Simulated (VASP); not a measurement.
Here is a VASP 6.6.1 calculation.

The input POSCAR:

```
Te2Mo
1.0
    3.5613614769      0.0000000000      0.0000000000
   -1.7806807384      3.0842295110      0.0000000000
    0.0000000000      0.0000000000     31.5341825584
Mo Te
1 2
Direct
    0.3333333333      0.6666666667      0.2854045759
    0.6666666667      0.3333333333      0.3421377290
    0.6666666667      0.3333333333      0.2286714228
```

Contents of INCAR.step1:

```
SYSTEM = Te2Mo
PREC = Accurate ; ENCUT = 520
EDIFF = 1E-5 ; ISMEAR = 1
SIGMA = 0.05 ; LREAL = .False.
LASPH = .True. ; NELM = 60
ALGO = Normal ; ISIF = 2
LWAVE = .True. ; LCHARG = .False.
LDIPOL = .True. ; IDIPOL = 3
DIPOL = 0.5 0.5 0.285 ; NBANDS = 20
GGA = PE
```

The input INCAR.step2:

```
SYSTEM = Te2Mo
PREC = Accurate ; ENCUT = 520
EDIFF = 1E-6 ; ISMEAR = 1
SIGMA = 0.05 ; LREAL = .False.
LASPH = .True. ; NELM = 60
ALGO = Normal ; ISIF = 2
LWAVE = .False. ; LCHARG = .False.
LDIPOL = .True. ; IDIPOL = 3
DIPOL = 0.5 0.5 0.285 ; GGA = PE
LHFCALC = .True. ; HFSCREEN = 0.2079
PRECFOCK = Normal ; NBANDS = 20
ISTART = 1
```

File KPOINTS:

```
regular mesh
0
Gamma
  6 6 1
  0 0 0
```

Potentials or basis: VASP PAW PBE potentials, release 64 (Mo_sv, Te).

Run with:

```console
$ cat potpaw_PBE.64/Mo_sv/POTCAR potpaw_PBE.64/Te/POTCAR > POTCAR
$ cp INCAR.step1 INCAR
$ mpirun -np 1 vasp_std > vasp.out
$ cp INCAR.step2 INCAR
$ mpirun -np 1 vasp_std > vasp.out
```

Predict the largest force.

0.304 eV/Å.

What does it give for the band gap on the k mesh?

1.45 eV.

Forces in eV/Å, atoms in the order of the input:
```
Mo   0.000  0.000  0.000
Te   0.000  0.000 -0.304
Te   0.000  0.000  0.304
```

Caveat: the PAW data sets were made with another functional, which shifts forces and pressure a little; spin-orbit coupling is left out, which moves the levels of the heavy elements.

Timing: the HSE06 single point behind this (3 atoms in its input) took 38 min on one MPI rank of virtual AMD Turin. The host was shared with other jobs, which can slow a run.
